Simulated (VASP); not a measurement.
Crystal: In5Ga3As8.

```
CELL_PARAMETERS angstrom
0.00000 5.90640 5.90640
5.90640 0.00000 5.90640
5.90640 5.90640 0.00000
ATOMIC_POSITIONS crystal
In 0.00050 0.99950 0.99950
In 0.00050 0.50050 0.99950
In 0.50000 0.00000 0.00000
In 0.49950 0.99950 0.50050
In 0.49950 0.50050 0.50050
Ga 0.00065 0.99935 0.50065
Ga 0.00000 0.50000 0.50000
Ga 0.49935 0.50065 0.99935
As 0.11961 0.11964 0.14111
As 0.11522 0.13490 0.61522
As 0.13465 0.61522 0.13490
As 0.11522 0.63465 0.61522
As 0.61964 0.14111 0.11964
As 0.64111 0.11964 0.61961
As 0.61964 0.61961 0.11964
As 0.63490 0.61522 0.63465
```

Base run:

* Program: VASP 6.6.1
* Functional: r2SCAN
* Potentials or basis: VASP PAW PBE potentials, release 64 (In_d, Ga_d, As)
* Cutoff: 550 eV
* k mesh: 3 × 3 × 3
* Occupations: gaussian, width 0.01 eV
* Spin: no spin polarisation

Its results: band gap on the k mesh 0.28 eV; pressure 1.3 GPa.

The run is repeated on the same cell with these changes: functional from r2SCAN to PBEsol; cutoff from 550 eV to 500 eV. What comes out?

Band gap on the k mesh zero (filled and empty bands touch); pressure 0.9 GPa.

Caveats: semilocal functionals underestimate gaps, and a narrow one can read as zero; the PAW data sets were made with another functional, which shifts forces and pressure a little; spin-orbit coupling is left out, which moves the levels of the heavy elements.

Wall time of the runs with 16 atoms in the input: PBEsol single point, 12 min; r2SCAN single point, 42 min. They ran on one MPI rank of virtual AMD Turin. Launch command: `mpirun -np 1 vasp_std > vasp.out`. This isn't a like-for-like benchmark. The hosts were shared with other jobs.
